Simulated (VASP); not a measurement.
# TaTe (Pm-3m) in VASP: settings compared

TaTe is run at these levels: RPBE+D3(BJ), PBEsol+D3(BJ), PBEsol+D4, BLYP+D3(BJ), BLYP+D4; tasks: single point.

Everything below comes from runs of VASP 6.6.1. Logs are shortened: lines on timing, memory, paths and dates and some standing lists are left out, and cuts for length are marked.

### Step 1. The cell of the first run

Symmetry: Pm-3m, No. 221, cubic system. Conventional cell: a = 3.180 Å, b = 3.180 Å, c = 3.180 Å, α = 90.00°, β = 90.00°, γ = 90.00°. Within 3.6 Å of Ta (site symmetry m-3m) lie 8 Te at 2.75 Å and 6 Ta at 3.18 Å. Within 3.6 Å of Te (site symmetry m-3m) lie 8 Ta at 2.75 Å and 6 Te at 3.18 Å.

### Step 2. Single point, RPBE+D3(BJ)

The input, INCAR:

```
PREC = Accurate
ENCUT = 500
EDIFF = 1E-6
ISMEAR = -1
SIGMA = 0.05
LREAL = False
LASPH = True
NELM = 120
ALGO = Normal
ISIF = 2
LWAVE = False
LCHARG = False
GGA = RP
IVDW = 12
NBANDS = 16
GGA_COMPAT = False
```

The input, KPOINTS:

```
regular mesh
0
Gamma
  7 7 7
```

The input, POSCAR:

```
TaTe
1.0
    3.1796326149      0.0000000000      0.0000000000
    0.0000000000      3.1796326149      0.0000000000
    0.0000000000      0.0000000000      3.1796326149
Ta Te
1 1
Direct
    0.0000000000      0.0000000000      0.0000000000
    0.5000000000      0.5000000000      0.5000000000
```

Potentials or basis: VASP PAW PBE potentials, release 64 (Ta_pv, Te).

Command:

```sh
$ cat potpaw_PBE.64/Ta_pv/POTCAR potpaw_PBE.64/Te/POTCAR > POTCAR
$ mpirun -np 1 vasp_std > vasp.out
```

OUTCAR:

```text
PREC = Accurate
   ENCUT = 500
   EDIFF = 1E-6
   ISMEAR = -1
   LREAL = False
   LASPH = True
   NELM = 120
   ISIF = 2
   GGA = RP
   IVDW = 12
 IVDW          = 12

 ion  position               nearest neighbor table
   1  0.000  0.000  0.000-   2 2.75   2 2.75   2 2.75   2 2.75   2 2.75   2 2.75   2 2.75   2 2.75

   2  0.500  0.500  0.500-   1 2.75   1 2.75   1 2.75   1 2.75   1 2.75   1 2.75   1 2.75   1 2.75

  LATTYP: Found a simple cubic cell.
 ALAT       =     3.1796326149

  Lattice vectors:

 A1 = (   3.1796326149,   0.0000000000,   0.0000000000)
 A2 = (   0.0000000000,   3.1796326149,   0.0000000000)
 A3 = (   0.0000000000,   0.0000000000,   3.1796326149)

Analysis of symmetry for initial positions (statically):
=====================================================================
 Subroutine PRICEL returns:
 Original cell was already a primitive cell.

 Routine SETGRP: Setting up the symmetry group for a
 simple cubic supercell.

 Subroutine GETGRP returns: Found 48 space group operations
 (whereof 48 operations were pure point group operations)
 out of a pool of 48 trial point group operations.

The static configuration has the point symmetry O_h .

Analysis of symmetry for dynamics (positions and initial velocities):
=====================================================================
 Subroutine PRICEL returns:
 Original cell was already a primitive cell.

 Routine SETGRP: Setting up the symmetry group for a
 simple cubic supercell.

 Subroutine GETGRP returns: Found 48 space group operations
 (whereof 48 operations were pure point group operations)
 out of a pool of 48 trial point group operations.

The dynamic configuration has the point symmetry O_h .

 Subroutine INISYM returns: Found 48 space group operations
 (whereof 48 operations are pure point group operations),
 and found     1 'primitive' translations

----------------------------------------------------------------------------------------

                                     Primitive cell

  volume of cell :      32.1463

  direct lattice vectors                    reciprocal lattice vectors
     3.179632615  0.000000000  0.000000000     0.314501743  0.000000000  0.000000000
     0.000000000  3.179632615  0.000000000     0.000000000  0.314501743  0.000000000
     0.000000000  0.000000000  3.179632615     0.000000000  0.000000000  0.314501743

  length of vectors
     3.179632615  3.179632615  3.179632615     0.314501743  0.314501743  0.314501743

  position of ions in fractional coordinates (direct lattice)
     0.000000000  0.000000000  0.000000000
     0.500000000  0.500000000  0.500000000

  ion indices of the primitive-cell ions
   primitive index   ion index
                 1           1
                 2           2

----------------------------------------------------------------------------------------

 KPOINTS: regular mesh

Automatic generation of k-mesh.
 Grid dimensions read from file:
 generate k-points for:    7    7    7

 Generating k-lattice:

  Cartesian coordinates                     Fractional coordinates (reciprocal lattice)
     0.044928820  0.000000000  0.000000000     0.142857143  0.000000000  0.000000000
     0.000000000  0.044928820  0.000000000     0.000000000  0.142857143  0.000000000
     0.000000000  0.000000000  0.044928820     0.000000000  0.000000000  0.142857143

  Length of vectors
     0.044928820  0.044928820  0.044928820

  Shift w.r.t. Gamma in fractional coordinates (k-lattice)
     0.000000000  0.000000000  0.000000000

 Subroutine IBZKPT returns following result:
 ===========================================

 Found     20 irreducible k-points:

 Following reciprocal coordinates:
            Coordinates               Weight
  0.000000  0.000000  0.000000      1.000000
  0.142857  0.000000  0.000000      6.000000
  0.285714  0.000000  0.000000      6.000000
  0.428571  0.000000  0.000000      6.000000
  0.142857  0.142857  0.000000     12.000000
  0.285714  0.142857  0.000000     24.000000
[... 12 lines left out ...]
  0.428571  0.428571  0.285714     24.000000
  0.428571  0.428571  0.428571      8.000000
   k-points           NKPTS =     20   k-points in BZ     NKDIM =     20   number of bands    NBANDS=     16
   number of dos      NEDOS =    301   number of ions     NIONS =      2
   total plane-waves  NPLWV =  13824
   dimension x,y,z NGX =    24 NGY =   24 NGZ =   24
   dimension x,y,z NGXF=    48 NGYF=   48 NGZF=   48
   ions per type =               1   1
   NGX,Y,Z   is equivalent  to a cutoff of  12.55, 12.55, 12.55 a.u.
   NGXF,Y,Z  is equivalent  to a cutoff of  25.10, 25.10, 25.10 a.u.
 SYSTEM =  unknown system
   PREC   = accura    normal or accurate (medium, high low for compatibility)
   ISTART =      0    job   : 0-new  1-cont  2-samecut
   ICHARG =      2    charge: 1-file 2-atom 10-const
   ISPIN  =      1    spin polarized calculation?
   LNONCOLLINEAR =      F non collinear calculations
[... 27 lines left out ...]
  Thomas-Fermi vector in A             =   2.453453
   LORBIT       =      0    0 simple, 1 ext, 2 COOP (PROOUT), +10 PAW based schemes
   GGA     = RP    functional components
   LHFCALC =     F    Hartree Fock is set to
   AEXX    =    0.0000 exact exchange contribution
   IVDW    =    12    specifies the selected vdW correction
   LEPSILON=     F    determine dielectric tensor
   LRPA    =     F    only Hartree local field effects (RPA)
 non-spin polarized calculation
  energy-cutoff  :      500.00
  volume of cell :       32.15
 maximum number of plane-waves:       829
 NGX is ok and might be reduce to    24
   NGX = 11   NGY = 11   NGZ = 11

 number of electron      16.9999996 magnetization

 Free energy of the ion-electron system (eV)
  ---------------------------------------------------
  ext. energy  EPLUGINS =         0.00000000
  ---------------------------------------------------
  free energy    TOTEN  =       -12.45728730 eV

  energy without entropy =      -12.44673259  energy(sigma->0) =      -12.45200994

 E-fermi :  12.9172     XC(G=0): -12.9718

 val. band max:       12.8539733367   @ k =   0.2857   0.1429   0.1429
 cond. band min:      12.9366928085   @ k =   0.1429   0.1429   0.0000
 fundamental gap:      0.0827194718
 Fermi energy:        12.9171542246

 k-point     1 :       0.0000    0.0000    0.0000
  band No.  band energies     occupation
      1     -21.6159      2.00000
      2     -21.6159      2.00000
      3     -21.6159      2.00000
      4      -3.8400      2.00000
      5       8.9498      2.00000
      6       8.9498      2.00000
[... 8 lines left out ...]
     15      22.3856      0.00000
     16      25.4004      0.00000

 k-point     2 :       0.1429    0.0000    0.0000
  band No.  band energies     occupation
      1     -21.6905      2.00000
      2     -21.6076      2.00000
      3     -21.6076      2.00000
      4      -3.4755      2.00000
      5       7.8092      2.00000
      6       9.1057      2.00000
[... 8 lines left out ...]
     15      23.1874      0.00000
     16      25.9063      0.00000

 k-point     3 :       0.2857    0.0000    0.0000
  band No.  band energies     occupation
      1     -21.8540      2.00000
      2     -21.5888      2.00000
      3     -21.5888      2.00000
      4      -2.4656      2.00000
      5       5.2626      2.00000
      6       9.5051      2.00000
[... 8 lines left out ...]
     15      24.4743      0.00000
     16      24.4743      0.00000

 k-point     4 :       0.4286    0.0000    0.0000
  band No.  band energies     occupation
      1     -21.9814      2.00000
      2     -21.5737      2.00000
      3     -21.5737      2.00000
      4      -1.1848      2.00000
      5       3.0353      2.00000
      6       9.3530      2.00000
[... 8 lines left out ...]
     15      21.8275      0.00000
     16      21.8275      0.00000
[... 248 lines left out ...]
 k-point    18 :       0.4286    0.2857    0.2857
  band No.  band energies     occupation
      1     -21.8975      2.00000
      2     -21.7734      2.00000
      3     -21.7527      2.00000
      4      -0.0166      2.00000
      5       5.0448      2.00000
      6       5.9262      2.00000
[... 8 lines left out ...]
     15      22.1492      0.00000
     16      25.4016      0.00000

 k-point    19 :       0.4286    0.4286    0.2857
  band No.  band energies     occupation
      1     -21.8764      2.00000
      2     -21.8723      2.00000
      3     -21.7451      2.00000
      4       0.5750      2.00000
      5       5.1524      2.00000
      6       5.2028      2.00000
[... 8 lines left out ...]
     15      21.5785      0.00000
     16      24.0108      0.00000

 k-point    20 :       0.4286    0.4286    0.4286
  band No.  band energies     occupation
      1     -21.8559      2.00000
      2     -21.8498      2.00000
      3     -21.8498      2.00000
      4       1.6236      2.00000
      5       4.7625      2.00000
      6       4.7625      2.00000
[... 8 lines left out ...]
     15      20.5968      0.00000
     16      21.6980      0.00000

------------------------ aborting loop because EDIFF is reached ----------------------------------------

 Edisp (eV)  -10.49116

 E8    (eV) :    -7.5011

  FORCE on cell =-STRESS in cart. coord.  units (eV):
  Direction    XX          YY          ZZ          XY          YZ          ZX
  --------------------------------------------------------------------------------------
  -------------------------------------------------------------------------------------
  Total       0.01980     0.01980     0.01980     0.00000     0.00000     0.00000
  in kB       0.98684     0.98684     0.98684     0.00000     0.00000     0.00000
  external pressure =        0.99 kB  Pullay stress =        0.00 kB

 VOLUME and BASIS-vectors are now :
 -----------------------------------------------------------------------------
  energy-cutoff  :      500.00
  volume of cell :       32.15
      direct lattice vectors                 reciprocal lattice vectors
     3.179632615  0.000000000  0.000000000     0.314501743  0.000000000  0.000000000
     0.000000000  3.179632615  0.000000000     0.000000000  0.314501743  0.000000000
     0.000000000  0.000000000  3.179632615     0.000000000  0.000000000  0.314501743

 POSITION                                       TOTAL-FORCE (eV/Angst)
 -----------------------------------------------------------------------------------
      0.00000      0.00000      0.00000         0.000000      0.000000      0.000000
      1.58982      1.58982      1.58982         0.000000      0.000000      0.000000
 -----------------------------------------------------------------------------------
    total drift:                               -0.000000      0.000000      0.000000

  FREE ENERGIE OF THE ION-ELECTRON SYSTEM (eV)
  ---------------------------------------------------
  free  energy   TOTEN  =       -22.9484503754 eV

  energy  without entropy=      -22.9378956661  energy(sigma->0) =      -22.94317302
```

Run time: 6.8 s. Hardware: 1 thread of AMD EPYC 9R14 (Zen 4), shared host; peak memory 0.12 GiB.

Results:

| Item | Value |
| --- | --- |
| Free energy | -22.9485 eV |
| Pressure | 0.1 GPa |
| Dispersion energy per atom | -5.246 eV |

Caveat: the PAW data sets were made with another functional, which shifts forces and pressure a little; spin-orbit coupling is left out, which moves the levels of the heavy elements; pairwise dispersion overbinds metals, which lowers pressure and volume.

### Step 3. Single point, PBEsol+D3(BJ)

This run uses another cell than the first one, of 18.56 Å³/atom, 1.155 times its volume.

The input, INCAR:

```
SYSTEM = TaTe
ALGO = Normal
EDIFF = 1E-6
ENCUT = 500
GGA = PS
GGA_COMPAT = .False.
ISIF = 2
ISMEAR = -1
IVDW = 12
LASPH = .True.
LCHARG = .False.
LREAL = .False.
LWAVE = .False.
NBANDS = 16
NELM = 120
PREC = Accurate
SIGMA = 0.05
```

The input, KPOINTS:

```
k-points
0
Gamma
  7 7 7
  0 0 0
```

The input, POSCAR:

```
TaTe
1.0
    3.3356298312      0.0000000000      0.0000000000
    0.0000000000      3.3356298312      0.0000000000
    0.0000000000      0.0000000000      3.3356298312
Ta Te
1 1
Direct
    0.0000000000      0.0000000000      0.0000000000
    0.5000000000      0.5000000000      0.5000000000
```

Potentials or basis: VASP PAW PBE potentials, release 64 (Ta_pv, Te).

Command:

```sh
$ cat potpaw_PBE.64/Ta_pv/POTCAR potpaw_PBE.64/Te/POTCAR > POTCAR
$ mpirun -np 1 vasp_std > vasp.out
```

Run time: 6.7 s. Hardware: 1 thread of AMD EPYC 9R14 (Zen 4), shared host; peak memory 0.12 GiB.

The run converged. Its results:

```yaml
Free_energy: -17.3383 eV
Pressure: 0.3 GPa
Dispersion_energy_per_atom: -0.736 eV
```

Levels at points of the mesh, in eV from the Fermi level:
```csv
k point,band 4,band 5,band 6,band 7,band 8,band 9,band 10,band 11,band 12,band 13
"(0.00, 0.00, 0.00)",-15.55,-3.23,-3.23,-1.47,-1.47,-1.47,1.46,1.46,1.46,2.79
```

Caveat: the PAW data sets were made with another functional, which shifts forces and pressure a little; spin-orbit coupling is left out, which moves the levels of the heavy elements; pairwise dispersion overbinds metals, which lowers pressure and volume.

### Step 4. Single point, PBEsol+D4

This run uses another cell than the first one, of 18.97 Å³/atom, 1.180 times its volume.

The input, INCAR:

```
ALGO     = Normal         # electronic algorithm
EDIFF    = 1E-6           # SCF threshold, eV
ENCUT    = 500            # plane-wave cutoff, eV
GGA      = PS             # functional
GGA_COMPAT= F            
ISIF     = 2              # what is computed and relaxed
ISMEAR   = -1             # smearing method
IVDW     = 13             # dispersion correction
LASPH    = T              # aspherical terms in the spheres
LCHARG   = T              # write CHGCAR
LELF     = T              # ELF
LREAL    = F              # projectors in reciprocal space
LVHAR    = T            
LWAVE    = F              # write WAVECAR
NBANDS   = 16             # bands
NELM     = 120            # most SCF steps
PREC     = Accurate       # precision mode
SIGMA    = 0.05           # smearing width, eV
```

The input, KPOINTS:

```
k-points
0
Gamma
  7 7 7
```

The input, POSCAR:

```
TaTe
1.0
    3.3604083615      0.0000000000      0.0000000000
    0.0000000000      3.3604083615      0.0000000000
    0.0000000000      0.0000000000      3.3604083615
Ta Te
1 1
Direct
    0.0000000000      0.0000000000      0.0000000000
    0.5000000000      0.5000000000      0.5000000000
```

Command:

```sh
$ cat potpaw_PBE.64/Ta_pv/POTCAR potpaw_PBE.64/Te/POTCAR > POTCAR
$ mpirun -np 1 vasp_std > vasp.out
```

Run time: 10 s. Hardware: 1 thread of AMD EPYC 9R14 (Zen 4), shared host; peak memory 0.13 GiB.

Results (log left out):

```
Free energy                : -16.5065 eV
Pressure                   : 0.2 GPa
Dispersion energy per atom : -0.308 eV
```

Levels at points of the mesh, in eV from the Fermi level:
```csv
k point,band 5,band 6,band 7,band 8,band 9,band 10,band 11,band 12
"(0.00, 0.00, 0.00)",-3.12,-3.12,-1.49,-1.49,-1.49,1.41,1.41,1.41
```

Caveat: the PAW data sets were made with another functional, which shifts forces and pressure a little; spin-orbit coupling is left out, which moves the levels of the heavy elements; pairwise dispersion overbinds metals, which lowers pressure and volume.

### Step 5. Single point, BLYP+D3(BJ)

This run uses another cell than the first one, of 19.30 Å³/atom, 1.201 times its volume.

The input, INCAR:

```
AGGAC = 1.0
AGGAX = 1.0
ALDAC = 0.0
ALDAX = 1.0
ALGO = Normal
EDIFF = 1E-6
ENCUT = 500
GGA = B5
GGA_COMPAT = False
ISIF = 2
ISMEAR = -1
IVDW = 12
LASPH = True
LCHARG = False
LREAL = False
LWAVE = False
NBANDS = 16
NELM = 120
PREC = Accurate
SIGMA = 0.05
VDW_A1 = 0.4298
VDW_A2 = 4.2359
VDW_S6 = 1.0
VDW_S8 = 2.6996
```

KPOINTS is that of step 4.

The input, POSCAR:

```
TaTe
1.0
    3.3795408760      0.0000000000      0.0000000000
    0.0000000000      3.3795408760      0.0000000000
    0.0000000000      0.0000000000      3.3795408760
Ta Te
1 1
Direct
    0.0000000000      0.0000000000      0.0000000000
    0.5000000000      0.5000000000      0.5000000000
```

Command:

```sh
$ cat potpaw_PBE.64/Ta_pv/POTCAR potpaw_PBE.64/Te/POTCAR > POTCAR
$ mpirun -np 1 vasp_std > vasp.out
```

It took 18 s on 1 thread of AMD EPYC 9R14 (Zen 4), shared host; peak memory 0.14 GiB.

It converged, with:

| Item | Value |
| --- | --- |
| Free energy | -15.0496 eV |
| Pressure | 0.8 GPa |
| Dispersion energy per atom | -1.635 eV |

Levels at points of the mesh, in eV from the Fermi level:
```
           k point  band 7  band 8  band 9  band 10  band 11  band 12
(0.00, 0.00, 0.00)   -1.53   -1.53   -1.53     1.32     1.32     1.32
```

Caveat: the PAW data sets were made with another functional, which shifts forces and pressure a little; spin-orbit coupling is left out, which moves the levels of the heavy elements; pairwise dispersion overbinds metals, which lowers pressure and volume.

### Step 6. Single point, BLYP+D4

This run uses another cell than the first one, of 20.09 Å³/atom, 1.250 times its volume.

The input, INCAR:

```
PREC = Accurate ; ENCUT = 500
EDIFF = 1E-6 ; ISMEAR = -1
SIGMA = 0.05 ; LREAL = False
LASPH = True ; NELM = 120
ALGO = Normal ; ISIF = 2
LWAVE = False ; LCHARG = False
GGA = B5 ; ALDAX = 1.0
AGGAX = 1.0 ; AGGAC = 1.0
ALDAC = 0.0 ; IVDW = 13
VDW_S6 = 1.0 ; VDW_S8 = 2.34076671
VDW_A1 = 0.44488865 ; VDW_A2 = 4.0933009
NBANDS = 16 ; GGA_COMPAT = False
```

The input, KPOINTS:

```
Automatic mesh
0
Gamma
  7 7 7
```

The input, POSCAR:

```
TaTe
1.0
    3.4251683337      0.0000000000      0.0000000000
    0.0000000000      3.4251683337      0.0000000000
    0.0000000000      0.0000000000      3.4251683337
Ta Te
1 1
Direct
    0.0000000000      0.0000000000      0.0000000000
    0.5000000000      0.5000000000      0.5000000000
```

Potentials or basis: VASP PAW PBE potentials, release 64 (Ta_pv, Te).

Command:

```sh
$ cat potpaw_PBE.64/Ta_pv/POTCAR potpaw_PBE.64/Te/POTCAR > POTCAR
$ mpirun -np 1 vasp_std > vasp.out
```

It took 18 s on 1 thread of AMD EPYC 9R14 (Zen 4), shared host; peak memory 0.12 GiB.

Results (log left out):

```
Free energy                : -13.7486 eV
Pressure                   : 0.7 GPa
Dispersion energy per atom : -0.927 eV
```

Levels at points of the mesh, in eV from the Fermi level:
```csv
k point,band 7,band 8,band 9,band 10,band 11,band 12
"(0.00, 0.00, 0.00)",-1.56,-1.56,-1.56,1.24,1.24,1.24
```

Caveat: the PAW data sets were made with another functional, which shifts forces and pressure a little; spin-orbit coupling is left out, which moves the levels of the heavy elements; pairwise dispersion overbinds metals, which lowers pressure and volume.

### Step 7. The runs side by side

| level | cell | gap on the mesh (eV) | pressure (GPa) |
| --- | --- | --- | --- |
| RPBE+D3(BJ) | a = 3.180 Å, 2 atoms | none | 0.1 |
| PBEsol+D3(BJ) | a = 3.336 Å, 2 atoms | none | 0.3 |
| PBEsol+D4 | a = 3.360 Å, 2 atoms | none | 0.2 |
| BLYP+D3(BJ) | a = 3.380 Å, 2 atoms | none | 0.8 |
| BLYP+D4 | a = 3.425 Å, 2 atoms | none | 0.7 |

Alike in all rows: task single point; potentials or basis VASP PAW PBE potentials, release 64 (Ta_pv, Te); no spin polarisation; k mesh 7 × 7 × 7; cutoff (eV) 500; smearing fermi-dirac 0.05 eV.

Caveats: the PAW data sets were made with another functional, which shifts forces and pressure a little; spin-orbit coupling is left out, which moves the levels of the heavy elements; pairwise dispersion overbinds metals, which lowers pressure and volume.

Absolute energies hang on the potentials; compare differences alone.
